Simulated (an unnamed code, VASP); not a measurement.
**HfH5 in VASP and in the unnamed code**

INCAR

```
PREC     = Accurate       # precision mode
ENCUT    = 600            # plane-wave cutoff, eV
EDIFF    = 1E-7           # SCF threshold, eV
ISMEAR   = 0              # smearing method
SIGMA    = 0.1            # smearing width, eV
LREAL    = F              # projectors in reciprocal space
LASPH    = T              # aspherical terms in the spheres
NELM     = 100            # most SCF steps
ALGO     = Normal         # electronic algorithm
ISIF     = 3              # what is computed and relaxed
LWAVE    = F              # write WAVECAR
LCHARG   = F              # write CHGCAR
GGA      = PE             # functional
IBRION   = 2              # ionic algorithm
NSW      = 90             # ionic steps
EDIFFG   = -0.04          # ionic threshold
```

KPOINTS

```
Automatic mesh
0
Gamma
  6 6 6
```

The input POSCAR:

```
HfH5
1.0
    4.4361424600      0.0000000000      0.0000000000
   -2.2180712300      3.8418120700      0.0000000000
    0.0000000000      0.0000000000      3.5415104700
Hf H
1 5
Direct
    0.0000000000      0.0000000000      0.0000000000
    0.0000000000      0.5000000000      0.5000000000
    0.3333333300      0.6666666700      0.0000000000
    0.6666666700      0.3333333300      0.0000000000
    0.5000000000      0.0000000000      0.5000000000
    0.5000000000      0.5000000000      0.5000000000
```

Input for the unnamed code:

```yaml
crystal:
  lattice:
    - [4.43614246, 0.0, 0.0]
    - [-2.21807123, 3.84181207, 0.0]
    - [0.0, 0.0, 3.54151047]
  atoms:
    - { symbol: Hf, position: [0.0, 0.0, 0.0] }
    - { symbol: H, position: [0.0, 0.5, 0.5] }
    - { symbol: H, position: [0.33333333, 0.66666667, 0.0] }
    - { symbol: H, position: [0.66666667, 0.33333333, 0.0] }
    - { symbol: H, position: [0.5, 0.0, 0.5] }
    - { symbol: H, position: [0.5, 0.5, 0.5] }
basis:
  ecutwfc: 420
kpoints:
  mp_grid: { grid: [6, 6, 6] }
hamiltonian:
  xc: pbe
scf:
  occupations: { method: gaussian, width: 0.1 }
  lower_state_search: "off"
output:
  forces: true
  stress: true
  eigenvalues: true
relax:
  adjacent_minimum: "off"
  f_tol: 0.04
  max_steps: 70
  cell: { stress_tol: 0.4 }
```

Change from the starting cell: species swapped into the CeFe5 type (P6/mmm, No. 191).

Alike in both runs: task relaxation of cell and atoms; functional PBE; k mesh 6 × 6 × 6; occupations gaussian, width 0.1 eV; no spin polarisation.

|  | VASP | unnamed code |
| --- | --- | --- |
| version | VASP 6.6.1 | unnamed code |
| potentials or method | VASP PAW PBE potentials, release 64 (Hf_pv, H), cutoff 600 eV | scalar-relativistic, plane waves, PAW |
| valence electrons in the cell | 15 | 31 |

|  | VASP | unnamed code | unnamed code less VASP |
| --- | --- | --- | --- |
| gap on the k mesh at the Fermi level, each at its own relaxed structure (eV) | none | none | - |
| relaxed volume (Å³/atom) | 5.65 | 5.67 | +0.023 |
| relaxed length of the cell vector where the two differ most in proportion (Å) | 3.140 | 3.164 | +0.0237 |

A gap of «none» marks a metal or a gap that the smearing closes. VASP's potentials hold 15 valence electrons a cell and the unnamed code's 31, so a difference there can come from the potentials and not from the codes.

Neither program's run includes spin-orbit coupling. Noted on VASP's run: the volume moved by over 15 %.

Time and hardware:

|  | VASP | unnamed code |
| --- | --- | --- |
| wall time | not given | 32 s |
| run on | 1 core | 1 thread |
| processor | Intel Xeon Platinum 8259CL (Skylake/Cascade Lake) | Intel Xeon at 2.5 GHz (Skylake/Cascade Lake) |
| launch command | `mpirun -np 1 vasp_std > vasp.out` | `dft run input.yaml --threads 1 --pin off --max-ram 2560MiB --backend cpu --events-out ev --progress --plain --runs-dir out` |

Each time is that of a single run on a host shared with other jobs, which can slow it. The unnamed code's time covers its whole relaxation, of 8 steps. The unnamed code was a development build.
